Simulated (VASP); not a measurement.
# Tl2Te (Fm-3m) in VASP: vibrations by perturbation theory with LDA

Aim: the vibrations by perturbation theory of Tl2Te with LDA.

Everything below comes from runs of VASP 6.6.1. Logs are shortened: lines on timing, memory, paths and dates and some standing lists are left out, and cuts for length are marked.

## Step 1: The cell of the first run

The structure is cubic, space group Fm-3m (No. 225). Conventional cell: a = 7.588 Å, b = 7.588 Å, c = 7.588 Å, α = 90.00°, β = 90.00°, γ = 90.00°. Te (site symmetry m-3m) has 8 Tl at 3.29 Å within 4.3 Å. Tl (site symmetry -43m) has 4 Te at 3.29 Å and 6 Tl at 3.79 Å within 4.3 Å.

## Step 2: Vibrations by perturbation theory, LDA

Contents of INCAR:

```
ALGO = Normal
EDIFF = 1E-8
ENCUT = 500
GGA = CA
GGA_COMPAT = F
IBRION = 8
ISIF = 2
ISMEAR = 0
LASPH = T
LCHARG = T
LEPSILON = T
LREAL = F
LWAVE = F
NBANDS = 23
NELM = 120
NSW = 1
PREC = Accurate
SIGMA = 0.01
```

Contents of KPOINTS:

```
k-points
0
Gamma
  6 6 6
```

Contents of POSCAR:

```
Tl2Te
1.0
    0.0000000000      3.7942000000      3.7942000000
    3.7942000000      0.0000000000      3.7942000000
    3.7942000000      3.7942000000      0.0000000000
Te Tl
1 2
Direct
    0.0000000000      0.0000000000      0.0000000000
    0.2500000000      0.2500000000      0.2500000000
    0.7500000000      0.7500000000      0.7500000000
```

Potentials or basis: VASP PAW LDA potentials, release 64 (Te, Tl_d).

Run with:

```sh
> cat potpaw_LDA.64/Te/POTCAR potpaw_LDA.64/Tl_d/POTCAR > POTCAR
> mpirun -np 1 vasp_std > vasp.out
```

OUTCAR:

```text
EDIFF = 1E-8
   ENCUT = 500
   GGA = CA
   IBRION = 8
   ISIF = 2
   ISMEAR = 0
   LASPH = T
   LEPSILON = T
   LREAL = F
   NELM = 120
   NSW = 1
   PREC = Accurate

 ion  position               nearest neighbor table
   1  0.000  0.000  0.000-   3 3.29   3 3.29   3 3.29   2 3.29   3 3.29   2 3.29   2 3.29   2 3.29

   2  0.250  0.250  0.250-   1 3.29   1 3.29   1 3.29   1 3.29   3 3.79   3 3.79   3 3.79   3 3.79
                             3 3.79   3 3.79
   3  0.750  0.750  0.750-   1 3.29   1 3.29   1 3.29   1 3.29   2 3.79   2 3.79   2 3.79   2 3.79
                             2 3.79   2 3.79

  LATTYP: Found a face centered cubic cell.
 ALAT       =     7.5884000000

  Lattice vectors:

 A1 = (   0.0000000000,   3.7942000000,   3.7942000000)
 A2 = (   3.7942000000,   0.0000000000,   3.7942000000)
 A3 = (   3.7942000000,   3.7942000000,   0.0000000000)

Analysis of symmetry for initial positions (statically):
=====================================================================
 Subroutine PRICEL returns:
 Original cell was already a primitive cell.

 Routine SETGRP: Setting up the symmetry group for a
 face centered cubic supercell.

 Subroutine GETGRP returns: Found 48 space group operations
 (whereof 48 operations were pure point group operations)
 out of a pool of 48 trial point group operations.

The static configuration has the point symmetry O_h .

Analysis of symmetry for dynamics (positions and initial velocities):
=====================================================================
 Subroutine PRICEL returns:
 Original cell was already a primitive cell.

 Routine SETGRP: Setting up the symmetry group for a
 face centered cubic supercell.

 Subroutine GETGRP returns: Found 48 space group operations
 (whereof 48 operations were pure point group operations)
 out of a pool of 48 trial point group operations.

The dynamic configuration has the point symmetry O_h .

 Subroutine INISYM returns: Found 48 space group operations
 (whereof 48 operations are pure point group operations),
 and found     1 'primitive' translations

----------------------------------------------------------------------------------------

                                     Primitive cell

  volume of cell :     109.2423

  direct lattice vectors                    reciprocal lattice vectors
     0.000000000  3.794200000  3.794200000    -0.131780085  0.131780085  0.131780085
     3.794200000  0.000000000  3.794200000     0.131780085 -0.131780085  0.131780085
     3.794200000  3.794200000  0.000000000     0.131780085  0.131780085 -0.131780085

  length of vectors
     5.365809098  5.365809098  5.365809098     0.228249803  0.228249803  0.228249803

  position of ions in fractional coordinates (direct lattice)
     0.000000000  0.000000000  0.000000000
     0.250000000  0.250000000  0.250000000
     0.750000000  0.750000000  0.750000000

  ion indices of the primitive-cell ions
   primitive index   ion index
                 1           1
                 2           2
                 3           3
[... 576 lines left out ...]

------------------------ aborting loop because EDIFF is reached ----------------------------------------

--------------------------------------- Ionic step        3  -------------------------------------------

------------------------ aborting loop because EDIFF is reached ----------------------------------------

 PIEZOELECTRIC TENSOR FIELD DIRECTION 3  (e Angst)
 -----------------------------------------------------------------------------
     0.05380  0.00000  0.00000           ( -0.00009  0.00000  0.00000)
     0.00000  0.05380 -0.00000           (  0.00000 -0.00009  0.00000)
     0.00000  0.00000  0.00785           (  0.00000  0.00000 -0.00005)

 PIEZOELECTRIC TENSOR FIELD DIRECTION 3  (C/m^2)
 -----------------------------------------------------------------------------
     0.00789  0.00000  0.00000
     0.00000  0.00789 -0.00000
     0.00000  0.00000  0.00115

--------------------------------------- Ionic step        4  -------------------------------------------

------------------------ aborting loop because EDIFF is reached ----------------------------------------

[... ionic steps 5 to 6 ...]

--------------------------------------- Ionic step        7  -------------------------------------------

 Free energy of the ion-electron system (eV)
  ---------------------------------------------------
  ---------------------------------------------------
  free energy    TOTEN  =        -0.34482430 eV

  energy without entropy =       -0.34482430

------------------------ aborting loop because EDIFF is reached ----------------------------------------

 INTERNAL STRAIN TENSOR  FOR ION    2  DIRECTION 1   (eV/Angst):
 -----------------------------------------------------------------------------
     0.00586  0.00000  0.00000
     0.00000 -0.00234 -2.88866
     0.00000 -2.88866 -0.00234

 MACROSCOPIC STATIC DIELECTRIC TENSOR (including local field effects in DFT)
 ------------------------------------------------------
          40.097874    -0.000000    -0.000000
          -0.000000    40.097874     0.000000
          -0.000000     0.000000    40.097874
 ------------------------------------------------------

 PIEZOELECTRIC TENSOR (including local field effects)  for field in x, y, z        (e  Angst)
          XX          YY          ZZ          XY          YZ          ZX
  --------------------------------------------------------------------------------
  x     0.00000     0.00000     0.00000     0.00000     0.00000     0.00000
  y     0.00000     0.00000     0.00000     0.00000     0.00000     0.00000
  z     0.00000     0.00000     0.00000     0.00000     0.00000     0.00000

 PIEZOELECTRIC TENSOR (including local field effects)  for field in x, y, z        (C/m^2)
          XX          YY          ZZ          XY          YZ          ZX
  --------------------------------------------------------------------------------
  x     0.00000     0.00000     0.00000     0.00000     0.00000     0.00000
  y     0.00000     0.00000     0.00000     0.00000     0.00000     0.00000
  z     0.00000     0.00000     0.00000     0.00000     0.00000     0.00000

 BORN EFFECTIVE CHARGES (including local field effects) (in |e|, cummulative output)
 ---------------------------------------------------------------------------------
 ion    1
    1    -2.17209    -0.00000    -0.00000
    2    -0.00000    -2.17209    -0.00000
    3    -0.00000    -0.00000    -2.17209
 ion    2
    1     1.08605     0.00000     0.00000
    2     0.00000     1.08605     0.00000
    3     0.00000     0.00000     1.08605
 ion    3
    1     1.08605     0.00000     0.00000
    2     0.00000     1.08605     0.00000
    3     0.00000     0.00000     1.08605

 INTERNAL STRAIN TENSOR FOR ION    3 for displacements in x,y,z  (eV/Angst):
          X           Y           Z          XY          YZ          ZX
  --------------------------------------------------------------------------------
  x     0.00000     0.00000     0.00000     0.00000     2.88866     0.00000
  y     0.00000     0.00000     0.00000     0.00000     0.00000     2.88866
  z     0.00000     0.00000     0.00000     2.88866     0.00000     0.00000

 SECOND DERIVATIVES (NOT SYMMETRIZED)
 ------------------------------------
               1X          1Y          1Z          2X          2Y          2Z          3X          3Y          3Z
  1X    -2.587423    0.000000    0.000000    1.293711    0.000000    0.000000    1.293711    0.000000    0.000000
  1Y     0.000000   -2.587423    0.000000    0.000000    1.293711    0.000000    0.000000    1.293711    0.000000
  1Z     0.000000    0.000000   -2.587423    0.000000    0.000000    1.293711    0.000000    0.000000    1.293711
  2X     1.295323    0.000000    0.000000   -1.903054    0.000000    0.000000    0.607731    0.000000    0.000000
  2Y     0.000000    1.295323    0.000000    0.000000   -1.903054    0.000000    0.000000    0.607731    0.000000
  2Z     0.000000    0.000000    1.295323    0.000000    0.000000   -1.903054    0.000000    0.000000    0.607731
  3X     1.295323    0.000000    0.000000    0.607731    0.000000    0.000000   -1.903054    0.000000    0.000000
  3Y     0.000000    1.295323    0.000000    0.000000    0.607731    0.000000    0.000000   -1.903054    0.000000
  3Z     0.000000    0.000000    1.295323    0.000000    0.000000    0.607731    0.000000    0.000000   -1.903054

 Eigenvectors and eigenvalues of the dynamical matrix
 ----------------------------------------------------

   1 f  =    2.550454 THz    16.024973 2PiTHz   85.073979 cm-1    10.547824 meV
             X         Y         Z           dx          dy          dz
      0.000000  0.000000  0.000000     0.000000    0.000000   -0.872854
      1.897100  1.897100  1.897100     0.000000   -0.000000    0.345055
      5.691300  5.691300  5.691300    -0.000000   -0.000000    0.345055
[... 43 lines left out ...]
   9 f/i=    0.000676 THz     0.004249 2PiTHz    0.022556 cm-1     0.002797 meV
             X         Y         Z           dx          dy          dz
      0.000000  0.000000  0.000000    -0.309162    0.377198    0.016304
      1.897100  1.897100  1.897100    -0.391030    0.477082    0.020621
      5.691300  5.691300  5.691300    -0.391030    0.477082    0.020621

--------------------------------------------------------------------------------------------------------

 MACROSCOPIC STATIC DIELECTRIC TENSOR IONIC CONTRIBUTION
 ------------------------------------------------------
           3.019142    -0.000000     0.000000
           0.000000     3.019142     0.000000
           0.000000    -0.000000     3.019142
 ------------------------------------------------------

 ELASTIC MODULI CONTR FROM IONIC RELAXATION (kBar)
 Direction    XX          YY          ZZ          XY          YZ          ZX
 --------------------------------------------------------------------------------
 XX          -0.0000     -0.0000      0.0000      0.0000     -0.0000     -0.0000
 YY          -0.0000     -0.0000     -0.0000     -0.0000     -0.0000     -0.0000
 ZZ           0.0000     -0.0000     -0.0000     -0.0000      0.0000     -0.0000
 XY           0.0000     -0.0000     -0.0000    -97.4838      0.0000     -0.0000
 YZ          -0.0000     -0.0000      0.0000      0.0000    -97.4838     -0.0000
 ZX          -0.0000     -0.0000     -0.0000     -0.0000     -0.0000    -97.4838
 --------------------------------------------------------------------------------

 PIEZOELECTRIC TENSOR IONIC CONTR  for field in x, y, z        (C/m^2)
          XX          YY          ZZ          XY          YZ          ZX
  --------------------------------------------------------------------------------
  x     0.00000    -0.00000    -0.00000    -0.00000     0.00000    -0.00000
  y     0.00000     0.00000     0.00000     0.00000     0.00000     0.00000
  z     0.00000     0.00000     0.00000     0.00000     0.00000     0.00000
```

Run time: 8.8 min. Hardware: 1 thread of Intel Xeon 8481C, shared host; peak memory 0.52 GiB.

Results:

```yaml
Electronic_dielectric_tensor_diagonal: 40.10
Born_charges_mean_of_the_diagonal: Te -2.17; Tl +1.09 e
Highest_phonon_frequency_at_Γ_LO-TO_splitting_left_out: 85 cm⁻¹
```

Phonon frequencies in cm⁻¹ (negative: imaginary):
| q point | frequencies |
| --- | --- |
| (0.000, 0.000, 0.000) | 0 0 0 58 58 58 85 85 85 |

Electronic dielectric tensor:
```
40.10  0.00  0.00
 0.00 40.10  0.00
 0.00  0.00 40.10
```

Born effective charge tensors (e):
atom 1, Te
```
-2.17  0.00  0.00
 0.00 -2.17  0.00
 0.00  0.00 -2.17
```
atom 2, Tl
```
1.09 0.00 0.00
0.00 1.09 0.00
0.00 0.00 1.09
```
atom 3, Tl
```
1.09 0.00 0.00
0.00 1.09 0.00
0.00 0.00 1.09
```

Caveat: spin-orbit coupling is left out, which moves the levels of the heavy elements.
